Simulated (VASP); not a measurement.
Runs of VASP 6.6.1 on AlCo. The structure is that of space group P4/mmm (No. 123), or close to it. The cells are those of the table. 

```csv
cell,further INCAR settings,gap on the mesh (eV),pressure (GPa)
"a = 3.066, b = 3.066, c = 2.392 Å, 2 atoms",ALGO = Fast; EDIFF = 1e-06; NBANDS = 13,none,(a)
"a = 2.656, b = 2.656, c = 3.187 Å, 2 atoms",ALGO = Fast; EDIFF = 1e-06; NBANDS = 13,none,(b)
"a = 2.980, b = 2.980, c = 2.533 Å, 2 atoms",ALGO = Fast; EDIFF = 1e-06; NBANDS = 13,none,3.7
"a = 2.515, b = 2.515, c = 3.556 Å, 2 atoms",ALGO = Fast; EDIFF = 1e-07; NBANDS = 13,none,7.2
"a = 3.168, b = 3.168, c = 2.240 Å, 2 atoms",ALGO = Fast; EDIFF = 1e-06; NBANDS = 13,none,21.4
```

Alike in all rows: task single point; level PBEsol; potentials or basis VASP PAW PBE potentials, release 64 (Al, Co); no spin polarisation; k mesh 24 × 24 × 24; cutoff (eV) 520; smearing gaussian 0.15 eV.

Question: Fill in the values left out.

Answer: (a) 10.5; (b) 2.8.

Caveats: the PAW data sets were made with another functional, which shifts forces and pressure a little; the run has no spin polarisation; the cell stands under pressure (at least some runs).

A gap of «none» marks levels without a gap at the run's occupations.

Run times: 5 timed runs behind this (PBEsol single point; inputs of 2 atoms) took 91 s to 2.6 min of wall time each (median 1.8 min), on one MPI rank of Intel Xeon 6975P-C (Granite Rapids). Launch command: `mpirun -np 1 vasp_std > vasp.out`. The hosts were shared, so the times are rough.
